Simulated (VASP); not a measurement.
# GaSe (P6_3/mmc) in VASP: notebook

GaSe is run at these levels: PBE+D3(BJ); tasks: relaxation of shape and atoms at fixed volume.

All numbers are computed with VASP 6.6.1; they aren't measurements. Logs are shortened: lines on timing, memory, paths and dates and some standing lists are left out, and cuts for length are marked.

## 1. The cell of the first run

The structure is hexagonal, space group P6_3/mmc (No. 194). The conventional cell has a = 3.708 Å, b = 3.708 Å, c = 15.510 Å, α = 90.00°, β = 90.00°, γ = 120.00°. Ga (site symmetry 3m) has 1 Ga at 2.41 Å and 3 Se at 2.44 Å within 3.2 Å. Within 3.2 Å of Se (site symmetry 3m) lie 3 Ga at 2.44 Å.

## 2. Relaxation of shape and atoms at fixed volume, PBE+D3(BJ) (23.08 Å³/atom)

Input file INCAR:

```
SYSTEM = GaSe
PREC = Accurate ; ENCUT = 500
EDIFF = 1E-7 ; ISMEAR = 0
SIGMA = 0.02 ; LREAL = .FALSE.
LASPH = .TRUE. ; NELM = 120
ALGO = Normal ; ISIF = 4
LWAVE = .FALSE. ; LCHARG = .FALSE.
GGA = PE ; IVDW = 12
IBRION = 2 ; NSW = 50
EDIFFG = -0.01 ; GGA_COMPAT = .FALSE.
NELMIN = 4
```

Input file KPOINTS:

```
Automatic mesh
0
G
  12 12 2
  0 0 0
```

Input file POSCAR:

```
GaSe
1.0
    3.7078204364      0.0000000000      0.0000000000
   -1.8539102182      3.2110666906      0.0000000000
    0.0000000000      0.0000000000     15.5104636483
Ga Se
4 4
Direct
    0.3333333333      0.6666666667      0.1723970180
    0.6666666667      0.3333333333      0.6723970180
    0.3333333333      0.6666666667      0.3276029820
    0.6666666667      0.3333333333      0.8276029820
    0.3333333333      0.6666666667      0.5970342687
    0.6666666667      0.3333333333      0.0970342687
    0.3333333333      0.6666666667      0.9029657313
    0.6666666667      0.3333333333      0.4029657313
```

Potentials or basis: VASP PAW PBE potentials, release 64 (Ga_d, Se).

Started as:

```console
cat potpaw_PBE.64/Ga_d/POTCAR potpaw_PBE.64/Se/POTCAR > POTCAR
mpirun -np 1 vasp_std > vasp.out
```

OUTCAR:

```text
SYSTEM = GaSe
   PREC = Accurate
   ENCUT = 500
   EDIFF = 1E-7
   ISMEAR = 0
   LREAL = .FALSE.
   LASPH = .TRUE.
   NELM = 120
   ISIF = 4
   GGA = PE
   IVDW = 12
   IBRION = 2
   NSW = 50
   EDIFFG = -0.01
   NELMIN = 4
 IVDW          = 12

 ion  position               nearest neighbor table
   1  0.333  0.667  0.172-   3 2.41   6 2.44   6 2.44   6 2.44
   2  0.667  0.333  0.672-   4 2.41   5 2.44   5 2.44   5 2.44
   3  0.333  0.667  0.328-   1 2.41   8 2.44   8 2.44   8 2.44
   4  0.667  0.333  0.828-   2 2.41   7 2.44   7 2.44   7 2.44
   5  0.333  0.667  0.597-   2 2.44   2 2.44   2 2.44
   6  0.667  0.333  0.097-   1 2.44   1 2.44   1 2.44
   7  0.333  0.667  0.903-   4 2.44   4 2.44   4 2.44
   8  0.667  0.333  0.403-   3 2.44   3 2.44   3 2.44

  LATTYP: Found a hexagonal cell.
 ALAT       =     3.7078204364
 C/A-ratio  =     4.1831755109

  Lattice vectors:

 A1 = (   3.7078204364,   0.0000000000,   0.0000000000)
 A2 = (  -1.8539102182,   3.2110666906,   0.0000000000)
 A3 = (   0.0000000000,   0.0000000000,  15.5104636483)

Analysis of symmetry for initial positions (statically):
=====================================================================
 Subroutine PRICEL returns:
 Original cell was already a primitive cell.

 Routine SETGRP: Setting up the symmetry group for a
 hexagonal supercell.

 Subroutine GETGRP returns: Found 24 space group operations
 (whereof 12 operations were pure point group operations)
 out of a pool of 24 trial point group operations.

The static configuration has the point symmetry D_3d.
 The point group associated with its full space group is D_6h.

Analysis of symmetry for dynamics (positions and initial velocities):
=====================================================================
 Subroutine PRICEL returns:
 Original cell was already a primitive cell.

 Routine SETGRP: Setting up the symmetry group for a
 hexagonal supercell.

 Subroutine GETGRP returns: Found 24 space group operations
 (whereof 12 operations were pure point group operations)
 out of a pool of 24 trial point group operations.

The dynamic configuration has the point symmetry D_3d.
 The point group associated with its full space group is D_6h.

 Subroutine INISYM returns: Found 24 space group operations
 (whereof 12 operations are pure point group operations),
 and found     1 'primitive' translations

----------------------------------------------------------------------------------------

                                     Primitive cell

  volume of cell :     184.6685

  direct lattice vectors                    reciprocal lattice vectors
     3.707820436  0.000000000  0.000000000     0.269700223  0.155711497  0.000000000
    -1.853910218  3.211066691  0.000000000     0.000000000  0.311422993  0.000000000
     0.000000000  0.000000000 15.510463648     0.000000000  0.000000000  0.064472605

  length of vectors
     3.707820436  3.707820436 15.510463648     0.311422993  0.311422993  0.064472605

  position of ions in fractional coordinates (direct lattice)
     0.333333333  0.666666667  0.172397018
     0.666666667  0.333333333  0.672397018
     0.333333333  0.666666667  0.327602982
     0.666666667  0.333333333  0.827602982
     0.333333333  0.666666667  0.597034269
     0.666666667  0.333333333  0.097034269
     0.333333333  0.666666667  0.902965731
     0.666666667  0.333333333  0.402965731

  ion indices of the primitive-cell ions
   primitive index   ion index
                 1           1
                 2           2
                 3           3
                 4           4
                 5           5
                 6           6
                 7           7
                 8           8

----------------------------------------------------------------------------------------

 KPOINTS: Automatic mesh

Automatic generation of k-mesh.
 Grid dimensions read from file:
 generate k-points for:   12   12    2

 Generating k-lattice:

  Cartesian coordinates                     Fractional coordinates (reciprocal lattice)
     0.022475019  0.012975958  0.000000000     0.083333333 -0.000000000  0.000000000
     0.000000000  0.025951916  0.000000000     0.000000000  0.083333333  0.000000000
     0.000000000  0.000000000  0.032236303     0.000000000  0.000000000  0.500000000

  Length of vectors
     0.025951916  0.025951916  0.032236303

  Shift w.r.t. Gamma in fractional coordinates (k-lattice)
     0.000000000  0.000000000  0.000000000

 Subroutine IBZKPT returns following result:
 ===========================================

 Found     38 irreducible k-points:

 Following reciprocal coordinates:
            Coordinates               Weight
  0.000000  0.000000  0.000000      1.000000
  0.083333  0.000000  0.000000      6.000000
  0.166667  0.000000  0.000000      6.000000
  0.250000  0.000000  0.000000      6.000000
  0.333333  0.000000  0.000000      6.000000
  0.416667 -0.000000  0.000000      6.000000
[... 16 lines left out ...]
  0.250000  0.000000  0.500000      6.000000
  0.333333  0.000000  0.500000      6.000000
 [... further k-points ...]
   k-points           NKPTS =     38   k-points in BZ     NKDIM =     38   number of bands    NBANDS=     45
   number of dos      NEDOS =    301   number of ions     NIONS =      8
   total plane-waves  NPLWV =  94080
   dimension x,y,z NGX =    28 NGY =   28 NGZ =  120
   dimension x,y,z NGXF=    56 NGYF=   56 NGZF=  240
   ions per type =               4   4
   NGX,Y,Z   is equivalent  to a cutoff of  12.55, 12.55, 12.86 a.u.
   NGXF,Y,Z  is equivalent  to a cutoff of  25.11, 25.11, 25.72 a.u.
 SYSTEM =  GaSe
   PREC   = accura    normal or accurate (medium, high low for compatibility)
   ISTART =      0    job   : 0-new  1-cont  2-samecut
   ICHARG =      2    charge: 1-file 2-atom 10-const
   ISPIN  =      1    spin polarized calculation?
   LNONCOLLINEAR =      F non collinear calculations
   LSORBIT =      F    spin-orbit coupling
   LASPH  =      T    aspherical Exc in radial PAW
   ENCUT  =  500.0 eV  36.75 Ry    6.06 a.u.   6.76  6.76 28.28*2*pi/ulx,y,z
   NELM   =    120;   NELMIN=  4; NELMDL= -5     # of ELM steps
   EDIFF  = 0.1E-06   stopping-criterion for ELM
   LREAL  =      F    real-space projection
   EDIFFG = -.1E-01   stopping-criterion for IOM
   NSW    =     50    number of steps for IOM
   IBRION =      2    ionic relax: 0-MD 1-quasi-New 2-CG
   NFREE  =      1    steps in history (QN), initial steepest desc. (CG)
   ISIF   =      4    stress and relaxation
   ISYM   =      2    0-nonsym 1-usesym 2-fastsym
   POTIM  = 0.5000    time-step for ionic-motion
   TEBEG  =    0.0;   TEEND  =   0.0 temperature during run
   PSTRESS=    0.0 pullay stress
   NELECT =      76.0000    total number of electrons
   NUPDOWN=      -1.0000    fix difference up-down
   EMIN   =  10.00;   EMAX   =-10.00  energy-range for DOS
   EFERMI =   0.00;   METHOD = LEGACY
   ISMEAR =     0;   SIGMA  =   0.02  broadening in eV -4-tet -1-fermi 0-gaus
   EFERMI_NEDOS =   21; number of points for ismear=-14 and -15
   IALGO  =     38    algorithm
   IMIX   =      4    mixing-type and parameters
     AMIX     =   0.40;   BMIX     =  1.00
     AMIX_MAG =   1.60;   BMIX_MAG =  1.00
  volume/ion in A,a.u.               =      23.08       155.78
  Fermi-wavevector in a.u.,A,eV,Ry     =   1.217723  2.301162 20.175382  1.482849
  Thomas-Fermi vector in A             =   2.353033
   LORBIT       =      0    0 simple, 1 ext, 2 COOP (PROOUT), +10 PAW based schemes
   GGA     = PE    functional components
   LHFCALC =     F    Hartree Fock is set to
   AEXX    =    0.0000 exact exchange contribution
   IVDW    =    12    specifies the selected vdW correction
   LEPSILON=     F    determine dielectric tensor
   LRPA    =     F    only Hartree local field effects (RPA)
 conjugate gradient relaxation of ions
 non-spin polarized calculation
 Gauss-broadening in eV      SIGMA  =   0.02
  energy-cutoff  :      500.00
  volume of cell :      184.67
 maximum number of plane-waves:      4716
 NGX is ok and might be reduce to    28

--------------------------------------- Ionic step        1  -------------------------------------------

 number of electron      76.0000009 magnetization

 Free energy of the ion-electron system (eV)
  ---------------------------------------------------
  ext. energy  EPLUGINS =         0.00000000
  ---------------------------------------------------
  free energy    TOTEN  =       -29.97628366 eV

  energy without entropy =      -29.97628366  energy(sigma->0) =      -29.97628366

------------------------ aborting loop because EDIFF is reached ----------------------------------------

 Edisp (eV)   -2.48164

 E8    (eV) :    -1.0903

  FORCE on cell =-STRESS in cart. coord.  units (eV):
  Direction    XX          YY          ZZ          XY          YZ          ZX
  --------------------------------------------------------------------------------------
  -------------------------------------------------------------------------------------
  Total       3.76779     3.76779     3.67806     0.00000     0.00000     0.00000
  in kB      32.68925    32.68925    31.91069     0.00000     0.00000     0.00000
  external pressure =       32.43 kB  Pullay stress =        0.00 kB
[... 303 lines left out ...]
  energy  without entropy=      -32.4764105373  energy(sigma->0) =      -32.47641054

--------------------------------------- Ionic step        8  -------------------------------------------

 number of electron      76.0000007 magnetization

 Free energy of the ion-electron system (eV)
  ---------------------------------------------------
  ext. energy  EPLUGINS =         0.00000000
  ---------------------------------------------------
  free energy    TOTEN  =       -29.99313064 eV

  energy without entropy =      -29.99313064  energy(sigma->0) =      -29.99313064

 E-fermi :   4.2407     XC(G=0):  -9.5735

 val. band max:        4.1133660663   @ k =   0.0000   0.0000   0.0000
 cond. band min:       4.9094597171   @ k =   0.5000   0.0000   0.0000
 fundamental gap:      0.7960936508
 Fermi energy:         4.2406758500

 k-point     1 :       0.0000    0.0000    0.0000
  band No.  band energies     occupation
      1     -11.2713      2.00000
      2     -11.2706      2.00000
      3     -11.1396      2.00000
      4     -11.1396      2.00000
      5     -11.1393      2.00000
      6     -11.1393      2.00000
[... 1141 lines left out ...]
     44       8.0600      0.00000
     45       8.2776      0.00000

 [... further k-points ...]

------------------------ aborting loop because EDIFF is reached ----------------------------------------

 Edisp (eV)   -2.48338

 E8    (eV) :    -1.0911

  FORCE on cell =-STRESS in cart. coord.  units (eV):
  Direction    XX          YY          ZZ          XY          YZ          ZX
  --------------------------------------------------------------------------------------
  -------------------------------------------------------------------------------------
  Total       2.69595     2.69595     2.67572     0.00000    -0.00000     0.00000
  in kB      23.38995    23.38995    23.21444     0.00000    -0.00000     0.00000
  external pressure =       23.33 kB  Pullay stress =        0.00 kB
[... 23 lines left out ...]
  FREE ENERGIE OF THE ION-ELECTRON SYSTEM (eV)
  ---------------------------------------------------
  free  energy   TOTEN  =       -32.4765058613 eV

  energy  without entropy=      -32.4765058613  energy(sigma->0) =      -32.47650586

 reached required accuracy - stopping structural energy minimisation
```

Wall time 14 min (1 thread of Intel Xeon 6975P-C (Granite Rapids), shared host); peak memory 0.47 GiB.

What came out:

| Quantity | Value |
| --- | --- |
| Free energy | -32.4765 eV |
| Energy gained by relaxing | 2.3 meV/atom |
| Ionic steps | 8 |
| Pressure after relaxing | 2.3 GPa |
| Largest force after relaxing | 0.009 eV/Å |
| Band gap on the k mesh | 0.80 eV (least direct gap 0.92 eV) |
| Dispersion energy per atom | -0.310 eV |

Forces in eV/Å, atoms in the order of the input:
```
Ga   0.000  0.000  0.009
Ga   0.000  0.000  0.009
Ga   0.000  0.000 -0.009
Ga   0.000  0.000 -0.009
Se   0.000  0.000 -0.005
Se   0.000  0.000 -0.005
Se   0.000  0.000  0.005
Se   0.000  0.000  0.005
```

Step by step:
```
step  energy change (eV)  largest force (eV/Å)  pressure (GPa)  volume (Å³)
   1              0.0000                0.2675            3.24       184.67
   2             -0.0095                0.1192            2.85       184.67
   3             -0.0098                0.1706            2.77       184.67
   4             -0.0147                0.0782            2.57       184.67
   5             -0.0153                0.0309            2.48       184.67
   6             -0.0174                0.0151            2.41       184.67
   7             -0.0185                0.0049            2.35       184.67
   8             -0.0186                0.0091            2.33       184.67
```

Final structure:
```yaml
crystal:
  lattice:
    - [3.71832, 0.00000, 0.00000]
    - [-1.85916, 3.22016, 0.00000]
    - [0.00000, 0.00000, 15.42302]
  atoms:
    - { symbol: Ga, position: [0.33333, 0.66667, 0.17157] }
    - { symbol: Ga, position: [0.66667, 0.33333, 0.67157] }
    - { symbol: Ga, position: [0.33333, 0.66667, 0.32843] }
    - { symbol: Ga, position: [0.66667, 0.33333, 0.82843] }
    - { symbol: Se, position: [0.33333, 0.66667, 0.59450] }
    - { symbol: Se, position: [0.66667, 0.33333, 0.09450] }
    - { symbol: Se, position: [0.33333, 0.66667, 0.90550] }
    - { symbol: Se, position: [0.66667, 0.33333, 0.40550] }
```

Levels at points of the mesh, in eV from the valence-band top:
| k point | band 36 | band 37 | band 38 | band 39 | band 40 | band 41 |
| --- | --- | --- | --- | --- | --- | --- |
| (0.00, 0.00, 0.00) | -1.26 | -1.26 | 0.00 | 0.92 | 2.08 | 2.14 |
| (0.50, 0.00, 0.00) | -2.46 | -2.45 | -1.98 | 0.80 | 1.02 | 1.72 |
| (0.00, 0.00, 0.50) | -1.31 | -1.05 | -1.05 | 1.69 | 1.69 | 2.21 |
| (0.50, 0.00, 0.50) | -2.56 | -2.40 | -2.40 | 1.21 | 1.21 | 1.47 |

A k mesh can miss the band edges.

## 3. Relaxation of shape and atoms at fixed volume, PBE+D3(BJ) (23.82 Å³/atom)

This run uses another cell than the first one, of 23.82 Å³/atom.

Input file INCAR:

```
SYSTEM = GaSe
PREC = Accurate
ENCUT = 500
EDIFF = 1E-7
ISMEAR = 0
SIGMA = 0.02
LREAL = .FALSE.
LASPH = .TRUE.
NELM = 120
ALGO = Normal
ISIF = 4
LWAVE = .FALSE.
LCHARG = .FALSE.
GGA = PE
IVDW = 12
IBRION = 2
NSW = 50
EDIFFG = -0.01
GGA_COMPAT = .FALSE.
NELMIN = 4
```

Input file KPOINTS:

```
regular mesh
0
G
  12 12 2
  0 0 0
```

Input file POSCAR:

```
GaSe
1.0
    3.7312437924      0.0000000000      0.0000000000
   -1.8656218962      3.2313519120      0.0000000000
    0.0000000000      0.0000000000     15.8051563579
Ga Se
4 4
Direct
    0.3333333333      0.6666666667      0.1734890982
    0.6666666667      0.3333333333      0.6734890982
    0.3333333333      0.6666666667      0.3265109018
    0.6666666667      0.3333333333      0.8265109018
    0.3333333333      0.6666666667      0.5997009919
    0.6666666667      0.3333333333      0.0997009919
    0.3333333333      0.6666666667      0.9002990081
    0.6666666667      0.3333333333      0.4002990081
```

Potentials or basis: VASP PAW PBE potentials, release 64 (Ga_d, Se).

Started as:

```console
cat potpaw_PBE.64/Ga_d/POTCAR potpaw_PBE.64/Se/POTCAR > POTCAR
mpirun -np 1 vasp_std > vasp.out
```

Wall time 41 min (1 thread of AMD EPYC 9755, shared host); peak memory 0.43 GiB.

It converged, with:

```yaml
Free_energy: -32.5372 eV
Energy_gained_by_relaxing: 2.6 meV/atom
Ionic_steps: 8
Pressure_after_relaxing: 1.0 GPa
Largest_force_after_relaxing: 0.007 eV/Å
Band_gap_on_the_k_mesh: 0.86 eV
Dispersion_energy_per_atom: -0.300 eV
```

Forces in eV/Å, atoms in the order of the input:
```
Ga   0.000  0.000  0.007
Ga   0.000  0.000  0.007
Ga   0.000  0.000 -0.007
Ga   0.000  0.000 -0.007
Se   0.000  0.000 -0.005
Se   0.000  0.000 -0.005
Se   0.000  0.000  0.005
Se   0.000  0.000  0.005
```

Step by step:
| step | energy change (eV) | largest force (eV/Å) | pressure (GPa) | volume (Å³) |
| --- | --- | --- | --- | --- |
| 1 | 0.0000 | 0.2584 | 2.04 | 190.56 |
| 2 | -0.0091 | 0.1142 | 1.69 | 190.56 |
| 3 | -0.0096 | 0.1785 | 1.57 | 190.56 |
| 4 | -0.0152 | 0.0903 | 1.36 | 190.56 |
| 5 | -0.0163 | 0.0303 | 1.22 | 190.56 |
| 6 | -0.0192 | 0.0151 | 1.14 | 190.56 |
| 7 | -0.0207 | 0.0125 | 1.00 | 190.56 |
| 8 | -0.0207 | 0.0070 | 1.03 | 190.56 |

Final structure:
```
Ga Se
1.0
     3.74684    0.00000    0.00000
    -1.87342    3.24486    0.00000
     0.00000    0.00000   15.67385
Ga Se
4 4
Direct
  0.33333 0.66667 0.17239
  0.66667 0.33333 0.67239
  0.33333 0.66667 0.32761
  0.66667 0.33333 0.82761
  0.33333 0.66667 0.59685
  0.66667 0.33333 0.09685
  0.33333 0.66667 0.90315
  0.66667 0.33333 0.40315
```

Levels at points of the mesh, in eV from the valence-band top:
```
           k point  band 34  band 35  band 36  band 37  band 38  band 39  band 40  band 41  band 42  band 43
(0.00, 0.00, 0.00)    -1.37    -1.37    -1.24    -1.24     0.00     0.86     1.95     2.11     2.26     3.85
(0.50, 0.00, 0.00)    -2.69    -2.66    -2.42    -2.37    -1.92     0.89     1.12     1.75     1.83     3.48
(0.00, 0.00, 0.50)    -1.29    -1.29    -1.29    -0.99    -0.99     1.58     1.58     2.17     2.17     3.90
(0.50, 0.00, 0.50)    -2.66    -2.51    -2.51    -2.29    -2.29     1.27     1.27     1.51     1.51     3.37
```

A k mesh can miss the band edges.
